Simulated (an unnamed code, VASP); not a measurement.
## One calculation of Si62P, two programs

```xyz
63
Lattice="10.8600 0.0000 0.0000 0.0000 10.8600 0.0000 0.0000 0.0000 10.8600" Properties=species:S:1:pos:R:3 pbc="T T T"
Si    5.4194    0.0718   -0.0106
Si    8.0732    2.7256   -0.0106
Si    9.4630    4.0272    1.3724
Si    9.4883    1.2573    4.0583
Si   -0.0267    0.0013    0.0468
Si    1.3662    1.3545    1.3605
Si    2.6972    2.7245   -0.0095
Si    4.0620    4.0830    1.3380
Si    5.4205    5.4478   -0.0095
Si    6.7905    6.7788    1.3605
Si    8.1437    8.1717    0.0468
Si    9.4883    9.5167    1.4577
Si    2.7198    0.0001    2.7149
Si    4.1178    1.3426    4.0330
Si    5.4194    2.7256    2.6432
Si    6.8024    4.0272    4.0330
Si    8.1449    5.4252    2.7149
Si    9.5163    6.7613    4.0863
Si    5.4768    0.0013    5.4033
Si    6.7905    1.3545    6.7962
Si    8.1437    2.6682    5.4033
Si    9.4866    4.0527    6.7826
Si    8.1449    0.0001    8.1498
Si    9.4630    1.3426    9.5478
Si   -0.0269    5.4169    0.0011
Si    1.3527    6.7923    1.3531
Si    2.7281    8.1719    0.0011
Si    4.1178    9.5420    1.3724
Si   -0.0267    2.6682    2.7137
Si    1.3526    4.0527    4.0566
Si    2.7024    5.4426    2.7058
Si    4.0923    6.7924    4.0566
Si    5.4768    8.1717    2.7137
Si    6.8877    9.5167    4.0583
Si    0.0112   -0.0291    5.4412
Si    1.3527    1.3619    6.7827
Si    2.7281    2.7139    5.4031
Si    4.0672    4.0778    6.7706
Si    5.4311    5.4169    5.4031
Si    6.7831    6.7923    6.7827
Si    8.1741    8.1338    5.4412
Si    9.5163    9.4887    6.8137
Si    2.7024    0.0092    8.1324
Si    4.0620    1.3770    9.4920
Si    5.4205    2.7245    8.1272
Si    6.7680    4.0830    9.4920
Si    8.1358    5.4426    8.1324
Si    9.4866    6.7924    9.5223
Si    0.0112    8.1338    2.7441
Si    1.3837    9.4887    4.0863
Si    0.0073    5.4076    5.4373
Si    1.3587    6.7863    6.7887
Si    2.7374    8.1377    5.4373
Si    4.0923    9.5184    6.7826
Si   -0.0269    2.7139    8.1581
Si    1.3406    4.0778    9.4972
Si    2.7067    5.4383    8.1367
Si    4.0672    6.8044    9.4972
Si    5.4311    8.1719    8.1581
Si    6.8024    9.5420    9.5478
Si    0.0073    8.1377    8.1674
Si    1.3526    9.5184    9.5223
P     8.1137    0.0313    2.6837
```

Alike in both runs: functional LDA; k mesh 1 × 1 × 1; occupations gaussian, width 0.02 eV; collinear spin.

The unnamed code relaxed the structure, and its values are those at the end. VASP's run is a single point on that final structure, the one shown.

```csv
,VASP,unnamed code
version,VASP 6.6.1,unnamed code
potentials or method,"VASP PAW LDA potentials, release 64 (Si, P)","scalar-relativistic, plane waves, PAW"
plane-wave cutoff (eV),520,420
valence electrons in the cell,253,253
```

VASP gave:

| Quantity | Value |
| --- | --- |
| rms of the force components (eV/Å) | 0.004 |
| net moment per atom (μB) | 0.02 |

Q: Which values does the unnamed code return?

A: rms of the force components (eV/Å): 0.003; net moment per atom (μB): 0.02.

The unnamed code warns that its potentials were made for another functional, while VASP's fit it. LDA's correlation is that of Perdew and Zunger in VASP and of Perdew and Wang (1992) in the unnamed code.

How long it took:

- unnamed code: 43 s of wall time on 4 threads of an Arm Neoverse V2, started by `dft run input.yaml --threads 4 --pin off --max-ram 10240MiB --backend cpu --events-out ev --progress --plain --runs-dir out`.

Each run was timed once on a shared host, so it is rough. The unnamed code's time covers its whole relaxation, of 4 steps. The unnamed code was a development build.
